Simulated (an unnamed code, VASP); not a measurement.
# Two plane-wave programs on HfSi2O6

INCAR

```
SYSTEM = HfSi2O6
PREC = Accurate ; ENCUT = 600
EDIFF = 1E-6 ; ISMEAR = 0
SIGMA = 0.02 ; LREAL = .FALSE.
LASPH = .TRUE. ; NELM = 60
ALGO = Normal ; ISIF = 3
LWAVE = .FALSE. ; LCHARG = .FALSE.
GGA = PE ; IBRION = 2
NSW = 100 ; EDIFFG = -0.01
```

File KPOINTS:

```
Automatic mesh
0
G
  6 6 4
  0 0 0
```

Contents of POSCAR:

```
HfSi2O6
1.0
    4.9605444508     -2.5122627030      0.0000000000
    4.9605444508      2.5122627030      0.0000000000
   -0.1468562726      0.0000000000      5.8833271903
Hf Si O
1 2 6
Direct
    0.4608812078      0.5391187922      0.0000000000
    0.5191598837      0.9872546472      0.6549887781
    0.0127453528      0.4808401163      0.3450112219
    0.7922195090      0.4294680443      0.2023023271
    0.3035172373      0.1566925924      0.4326911523
    0.5705319557      0.2077804910      0.7976976729
    0.1266140280      0.6282078510      0.1815519446
    0.8433074076      0.6964827627      0.5673088477
    0.3717921490      0.8733859720      0.8184480554
```

Input for the unnamed code:

```yaml
crystal:
  lattice:
    - [4.9605444508, -2.512262703, 0.0]
    - [4.9605444508, 2.512262703, 0.0]
    - [-0.1468562726, 0.0, 5.8833271903]
  atoms:
    - { symbol: Hf, position: [0.4608812078, 0.5391187922, 0.0] }
    - { symbol: Si, position: [0.5191598837, 0.9872546472, 0.6549887781] }
    - { symbol: Si, position: [0.0127453528, 0.4808401163, 0.3450112219] }
    - { symbol: O, position: [0.792219509, 0.4294680443, 0.2023023271] }
    - { symbol: O, position: [0.3035172373, 0.1566925924, 0.4326911523] }
    - { symbol: O, position: [0.5705319557, 0.207780491, 0.7976976729] }
    - { symbol: O, position: [0.126614028, 0.628207851, 0.1815519446] }
    - { symbol: O, position: [0.8433074076, 0.6964827627, 0.5673088477] }
    - { symbol: O, position: [0.371792149, 0.873385972, 0.8184480554] }
basis:
  ecutwfc: 420
kpoints:
  mp_grid: { grid: [6, 6, 4] }
hamiltonian:
  xc: pbe
scf:
  occupations: { method: gaussian, width: 0.02 }
output:
  forces: true
  stress: true
  eigenvalues: true
relax:
  adjacent_minimum: "off"
  f_tol: 0.01
  max_steps: 80
  cell: { stress_tol: 0.05 }
```

Alike in both runs: task relaxation of cell and atoms; functional PBE; k mesh 6 × 6 × 4; occupations gaussian, width 0.02 eV; no spin polarisation.

|  | VASP | unnamed code |
| --- | --- | --- |
| version | VASP 6.6.1 | unnamed code |
| potentials or method | VASP PAW PBE potentials, release 64 (Hf_pv, Si, O) | scalar-relativistic, plane waves, PAW |
| plane-wave cutoff (eV) | 600 | 420 |
| valence electrons in the cell | 54 | 70 |

|  | VASP | unnamed code | unnamed code less VASP |
| --- | --- | --- | --- |
| gap on the k mesh at the Fermi level, each at its own relaxed structure (eV) | 5.06 | 5.03 | -0.029 |
| relaxed volume (Å³/atom) | 16.12 | 16.25 | +0.129 |
| relaxed length of the cell vector where the two differ most in proportion (Å) | 5.866 | 5.885 | +0.0189 |

VASP's potentials hold 54 valence electrons a cell and the unnamed code's 70, so a difference there can come from the potentials and not from the codes.

Neither program's run includes spin-orbit coupling.

Cost of the runs:

|  | unnamed code | VASP |
| --- | --- | --- |
| wall time | 197 s | not given |
| run on | 1 thread | 1 core |
| processor | Intel Xeon at 2.7 GHz | Intel Xeon Platinum 8259CL (Skylake/Cascade Lake) |
| launch command | `dft run input.yaml --threads 1 --pin off --max-ram 2560MiB --backend cpu --events-out ev --progress --plain --runs-dir out` | `mpirun -np 1 vasp_std > vasp.out` |

Each run was timed once on a shared host, so it is rough. The unnamed code's time covers its whole relaxation, of 6 steps. The unnamed code was a development build. These times show the scale of the cost.
